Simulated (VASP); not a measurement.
# Ti (Fm-3m) in VASP: single point with r2SCAN

Aim: the single point of Ti with r2SCAN.

Program: VASP 6.6.1. These are calculated values, not measurements. Logs are shortened: lines on timing, memory, paths and dates and some standing lists are left out, and cuts for length are marked.

### Step 1. The cell of the first run

The structure is cubic, space group Fm-3m (No. 225). The conventional cell has a = 4.055 Å, b = 4.055 Å, c = 4.055 Å, α = 90.00°, β = 90.00°, γ = 90.00°. Ti (site symmetry m-3m) has 12 Ti at 2.87 Å within 3.8 Å.

This isn't the form of Ti at room conditions, which is hcp.

### Step 2. Single point, r2SCAN

Input file POSCAR:

```
Ti
1.0
    0.0000000000      2.0276444533      2.0276444533
    2.0276444533      0.0000000000      2.0276444533
    2.0276444533      2.0276444533      0.0000000000
Ti
1
Direct
    0.0000000000      0.0000000000      0.0000000000
```

Input file INCAR.step1:

```
SYSTEM = Ti
PREC = Accurate
ENCUT = 550
ISMEAR = 0
SIGMA = 0.1
LREAL = .False.
LASPH = .True.
NELM = 120
NBANDS = 12
GGA = PE
ALGO = Normal
EDIFF = 1E-5
LWAVE = .True.
LCHARG = .False.
GGA_COMPAT = .False.
```

Input file INCAR.step2:

```
SYSTEM = Ti
PREC = Accurate
ENCUT = 550
EDIFF = 1E-6
ISMEAR = 0
SIGMA = 0.1
LREAL = .False.
LASPH = .True.
NELM = 120
ALGO = Normal
ISIF = 2
LWAVE = .False.
LCHARG = .False.
METAGGA = R2SCAN
LMIXTAU = .True.
NBANDS = 12
ISTART = 1
GGA_COMPAT = .False.
```

Input file KPOINTS:

```
regular mesh
0
Gamma
  18 18 18
  0 0 0
```

Potentials or basis: VASP PAW PBE potentials, release 64 (Ti_sv).

The run is started by

```sh
> cat potpaw_PBE.64/Ti_sv/POTCAR > POTCAR
> cp INCAR.step1 INCAR
> mpirun -np 1 vasp_std > vasp.out
> cp INCAR.step2 INCAR
> mpirun -np 1 vasp_std > vasp.out
```

OUTCAR:

```text
SYSTEM = Ti
   PREC = Accurate
   ENCUT = 550
   EDIFF = 1E-6
   ISMEAR = 0
   LREAL = .False.
   LASPH = .True.
   NELM = 120
   ISIF = 2
   METAGGA = R2SCAN
   ISTART = 1

 ion  position               nearest neighbor table
   1  0.000  0.000  0.000-

  LATTYP: Found a face centered cubic cell.
 ALAT       =     4.0552889066

  Lattice vectors:

 A1 = (   0.0000000000,   2.0276444533,   2.0276444533)
 A2 = (   2.0276444533,   0.0000000000,   2.0276444533)
 A3 = (   2.0276444533,   2.0276444533,   0.0000000000)

Analysis of symmetry for initial positions (statically):
=====================================================================
 Subroutine PRICEL returns:
 Original cell was already a primitive cell.

 Routine SETGRP: Setting up the symmetry group for a
 face centered cubic supercell.

 Subroutine GETGRP returns: Found 48 space group operations
 (whereof 48 operations were pure point group operations)
 out of a pool of 48 trial point group operations.

The static configuration has the point symmetry O_h .

Analysis of symmetry for dynamics (positions and initial velocities):
=====================================================================
 Subroutine PRICEL returns:
 Original cell was already a primitive cell.

 Routine SETGRP: Setting up the symmetry group for a
 face centered cubic supercell.

 Subroutine GETGRP returns: Found 48 space group operations
 (whereof 48 operations were pure point group operations)
 out of a pool of 48 trial point group operations.

The dynamic configuration has the point symmetry O_h .

 Subroutine INISYM returns: Found 48 space group operations
 (whereof 48 operations are pure point group operations),
 and found     1 'primitive' translations

----------------------------------------------------------------------------------------

                                     Primitive cell

  volume of cell :      16.6727

  direct lattice vectors                    reciprocal lattice vectors
     0.000000000  2.027644453  2.027644453    -0.246591556  0.246591556  0.246591556
     2.027644453  0.000000000  2.027644453     0.246591556 -0.246591556  0.246591556
     2.027644453  2.027644453  0.000000000     0.246591556  0.246591556 -0.246591556

  length of vectors
     2.867522286  2.867522286  2.867522286     0.427109103  0.427109103  0.427109103

  position of ions in fractional coordinates (direct lattice)
     0.000000000  0.000000000  0.000000000

  ion indices of the primitive-cell ions
   primitive index   ion index
                 1           1

----------------------------------------------------------------------------------------

 KPOINTS: regular mesh

Automatic generation of k-mesh.
 Grid dimensions read from file:
 generate k-points for:   18   18   18

 Generating k-lattice:

  Cartesian coordinates                     Fractional coordinates (reciprocal lattice)
    -0.013699531  0.013699531  0.013699531     0.055555556  0.000000000  0.000000000
     0.013699531 -0.013699531  0.013699531     0.000000000  0.055555556  0.000000000
     0.013699531  0.013699531 -0.013699531     0.000000000  0.000000000  0.055555556

  Length of vectors
     0.023728284  0.023728284  0.023728284

  Shift w.r.t. Gamma in fractional coordinates (k-lattice)
     0.000000000  0.000000000  0.000000000

 Subroutine IBZKPT returns following result:
 ===========================================

 Found    195 irreducible k-points:

 Following reciprocal coordinates:
            Coordinates               Weight
  0.000000  0.000000  0.000000      1.000000
  0.055556  0.000000  0.000000      8.000000
  0.111111  0.000000  0.000000      8.000000
  0.166667  0.000000  0.000000      8.000000
  0.222222  0.000000  0.000000      8.000000
  0.277778  0.000000  0.000000      8.000000
[... 16 lines left out ...]
 -0.277778  0.055556  0.000000     24.000000
 -0.222222  0.055556  0.000000     24.000000
 [... further k-points ...]
   k-points           NKPTS =    195   k-points in BZ     NKDIM =    195   number of bands    NBANDS=     12
   number of dos      NEDOS =    301   number of ions     NIONS =      1
   total plane-waves  NPLWV =  13824
   dimension x,y,z NGX =    24 NGY =   24 NGZ =   24
   dimension x,y,z NGXF=    48 NGYF=   48 NGZF=   48
   ions per type =               1
   NGX,Y,Z   is equivalent  to a cutoff of  13.91, 13.91, 13.91 a.u.
   NGXF,Y,Z  is equivalent  to a cutoff of  27.83, 27.83, 27.83 a.u.
 SYSTEM =  Ti
   PREC   = accura    normal or accurate (medium, high low for compatibility)
   ISTART =      1    job   : 0-new  1-cont  2-samecut
   ICHARG =      0    charge: 1-file 2-atom 10-const
   ISPIN  =      1    spin polarized calculation?
   LNONCOLLINEAR =      F non collinear calculations
   LSORBIT =      F    spin-orbit coupling
   LASPH  =      T    aspherical Exc in radial PAW
   ENCUT  =  550.0 eV  40.42 Ry    6.36 a.u.   5.48  5.48  5.48*2*pi/ulx,y,z
   NELM   =    120;   NELMIN=  2; NELMDL=  0     # of ELM steps
   EDIFF  = 0.1E-05   stopping-criterion for ELM
   LREAL  =      F    real-space projection
   EDIFFG = 0.1E-04   stopping-criterion for IOM
   NSW    =      0    number of steps for IOM
   IBRION =     -1    ionic relax: 0-MD 1-quasi-New 2-CG
   NFREE  =      0    steps in history (QN), initial steepest desc. (CG)
   ISIF   =      2    stress and relaxation
   ISYM   =      2    0-nonsym 1-usesym 2-fastsym
   POTIM  = 0.5000    time-step for ionic-motion
   TEBEG  =    0.0;   TEEND  =   0.0 temperature during run
   PSTRESS=    0.0 pullay stress
   NELECT =      12.0000    total number of electrons
   NUPDOWN=      -1.0000    fix difference up-down
   EMIN   =  10.00;   EMAX   =-10.00  energy-range for DOS
   EFERMI =   0.00;   METHOD = LEGACY
   ISMEAR =     0;   SIGMA  =   0.10  broadening in eV -4-tet -1-fermi 0-gaus
   EFERMI_NEDOS =   21; number of points for ismear=-14 and -15
   IALGO  =     38    algorithm
   IMIX   =      4    mixing-type and parameters
     AMIX     =   0.40;   BMIX     =  1.00
     AMIX_MAG =   1.60;   BMIX_MAG =  1.00
  volume/ion in A,a.u.               =      16.67       112.51
  Fermi-wavevector in a.u.,A,eV,Ry     =   1.467124  2.772462 29.285893  2.152452
  Thomas-Fermi vector in A             =   2.582779
   LORBIT       =      0    0 simple, 1 ext, 2 COOP (PROOUT), +10 PAW based schemes
   METAGGA = R2SCAN    functional components
   LHFCALC =     F    Hartree Fock is set to
   AEXX    =    0.0000 exact exchange contribution
   IVDW    =     0    specifies the selected vdW correction
   LEPSILON=     F    determine dielectric tensor
   LRPA    =     F    only Hartree local field effects (RPA)
 non-spin polarized calculation
 Gauss-broadening in eV      SIGMA  =   0.10
  energy-cutoff  :      550.00
  volume of cell :       16.67
 maximum number of plane-waves:       531
 NGX is ok and might be reduce to    24

 number of electron      12.0000001 magnetization

 Free energy of the ion-electron system (eV)
  ---------------------------------------------------
  ext. energy  EPLUGINS =         0.00000000
  ---------------------------------------------------
  free energy    TOTEN  =       -12.87121277 eV

  energy without entropy =      -12.86390228  energy(sigma->0) =      -12.86755753

 E-fermi :   8.6786     XC(G=0): -12.6233

 val. band max:        8.6747717517   @ k =   0.2778   0.0556   0.0000
 cond. band min:       8.6806407796   @ k =  -0.3889   0.3889   0.1667
 fundamental gap:      0.0058690279
 Fermi energy:         8.6786065554

 k-point     1 :       0.0000    0.0000    0.0000
  band No.  band energies     occupation
      1     -50.2906      2.00000
      2     -25.0439      2.00000
      3     -25.0439      2.00000
      4     -25.0439      2.00000
      5       2.1181      2.00000
      6       9.7074      0.00000
      7       9.7074      0.00000
      8       9.7074      0.00000
      9      11.6077      0.00000
     10      11.6077      0.00000
     11      24.6803      0.00000
     12      29.7835      0.00000

 k-point     2 :       0.0556    0.0000    0.0000
  band No.  band energies     occupation
      1     -50.2860      2.00000
      2     -25.0688      2.00000
      3     -25.0469      2.00000
      4     -25.0469      2.00000
      5       2.2261      2.00000
      6       9.6348      0.00000
      7       9.7472      0.00000
      8       9.7472      0.00000
      9      11.5802      0.00000
     10      11.5802      0.00000
     11      24.7794      0.00000
     12      28.8848      0.00000

 k-point     3 :       0.1111    0.0000    0.0000
  band No.  band energies     occupation
      1     -50.2730      2.00000
      2     -25.1404      2.00000
      3     -25.0557      2.00000
      4     -25.0557      2.00000
      5       2.5426      2.00000
      6       9.4365      0.00000
      7       9.8516      0.00000
      8       9.8516      0.00000
      9      11.5170      0.00000
     10      11.5170      0.00000
     11      24.9762      0.00000
     12      27.2880      0.00000
[... 286 lines left out ...]
 k-point    23 :      -0.2778    0.0556    0.0000
  band No.  band energies     occupation
      1     -50.1906      2.00000
      2     -25.5621      2.00000
      3     -25.1349      2.00000
      4     -25.1006      2.00000
      5       4.7119      2.00000
      6       8.5970      1.75168
      7       9.8740      0.00000
      8      10.0010      0.00000
      9      11.6252      0.00000
     10      12.1645      0.00000
     11      21.3409      0.00000
     12      25.1430      0.00000

 k-point    24 :      -0.2222    0.0556    0.0000
  band No.  band energies     occupation
      1     -50.2165      2.00000
      2     -25.4293      2.00000
      3     -25.1169      2.00000
      4     -25.0829      2.00000
      5       4.0038      2.00000
      6       8.7571      0.26721
      7       9.9780      0.00000
      8      10.0905      0.00000
      9      11.3491      0.00000
     10      11.8776      0.00000
     11      22.9050      0.00000
     12      25.5353      0.00000

 [... further k-points ...]

------------------------ aborting loop because EDIFF is reached ----------------------------------------

  FORCE on cell =-STRESS in cart. coord.  units (eV):
  Direction    XX          YY          ZZ          XY          YZ          ZX
  --------------------------------------------------------------------------------------
  -------------------------------------------------------------------------------------
  Total        0.5548590      0.5548590      0.5548590     -0.0000000     -0.0000000      0.0000000
  in kB       53.3197174     53.3197174     53.3197174     -0.0000000     -0.0000000      0.0000000
  external PRESSURE =      53.3197174 kB  Pullay stress =       0.0000000 kB

 VOLUME and BASIS-vectors are now :
 -----------------------------------------------------------------------------
  energy-cutoff  :      550.00
  volume of cell :       16.67
      direct lattice vectors                 reciprocal lattice vectors
     0.000000000  2.027644453  2.027644453    -0.246591556  0.246591556  0.246591556
     2.027644453  0.000000000  2.027644453     0.246591556 -0.246591556  0.246591556
     2.027644453  2.027644453  0.000000000     0.246591556  0.246591556 -0.246591556

 POSITION                                       TOTAL-FORCE (eV/Angst)
 -----------------------------------------------------------------------------------
      0.00000      0.00000      0.00000         0.000000     -0.000000      0.000000
 -----------------------------------------------------------------------------------
    total drift:                                0.000000      0.000000     -0.000000

  FREE ENERGIE OF THE ION-ELECTRON SYSTEM (eV)
  ---------------------------------------------------
  free  energy   TOTEN  =       -12.8712127704 eV

  energy  without entropy=      -12.8639022811  energy(sigma->0) =      -12.86755753
```

It took 2.4 min on 1 thread of Intel Xeon (Emerald Rapids), shared host; peak memory 0.18 GiB.

Results:

| Item | Value |
| --- | --- |
| Free energy | -12.8712 eV |
| Pressure | 5.3 GPa |
| Band gap on the k mesh | zero (bands 6 and 7 overlap by 1.48 eV) |

Caveat: the cell stands under pressure; the PAW data sets were made with another functional, which shifts forces and pressure a little.
